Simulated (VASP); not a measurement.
Runs of VASP 6.6.1 on BiIr. The structure is that of space group Fm-3m (No. 225), or close to it. The cells are those of the table. 

| level | spin | U | cell | gap on the mesh (eV) | pressure (GPa) |
| --- | --- | --- | --- | --- | --- |
| PBE | off | - | a = 3.936 Å, angles 60.0°, 2 atoms | none | 4.0 |
| PBE+U | off | Ir d U = 3.0 eV | a = 3.978 Å, angles 60.0°, 2 atoms | none | (b) |
| PBE | off | - | a = 4.106 Å, angles 60.0°, 2 atoms | none | (a) |
| PBE | collinear | - | a = 3.978 Å, angles 60.0°, 2 atoms | none | 0.1 |
| PBE | off | - | a = 3.904 Å, angles 60.0°, 2 atoms | none | 7.6 |

Alike in all rows: task single point; potentials or basis VASP PAW PBE potentials, release 64 (Ir, Bi_d); k mesh 10 × 10 × 10; cutoff (eV) 500; smearing gaussian 0.05 eV.

Question: Fill in the values left out.

Answer: (a) -8.6; (b) -2.7.

Caveats: spin-orbit coupling is left out, which moves the levels of the heavy elements; the cell stands under pressure (at least some runs); U without spin polarisation on a metal has little footing (at least some runs); the U is typed as a test and isn't derived for this compound (at least some runs); the cell stands under tension (at least some runs).

A k mesh can miss the band edges, and the runs leave out spin-orbit coupling on Bi, Ir.

A gap of «none» marks levels without a gap at the run's occupations.

Wall time of the runs with 2 atoms in the input: PBE single point (4 runs), 27 s to 1.8 min each; PBE+U single point, 46 s. They ran on one MPI rank of Intel Xeon (Emerald Rapids) or Intel Xeon 8481C. Launch command: `mpirun -np 1 vasp_std > vasp.out`. This isn't a like-for-like benchmark. The hosts were shared with other jobs.
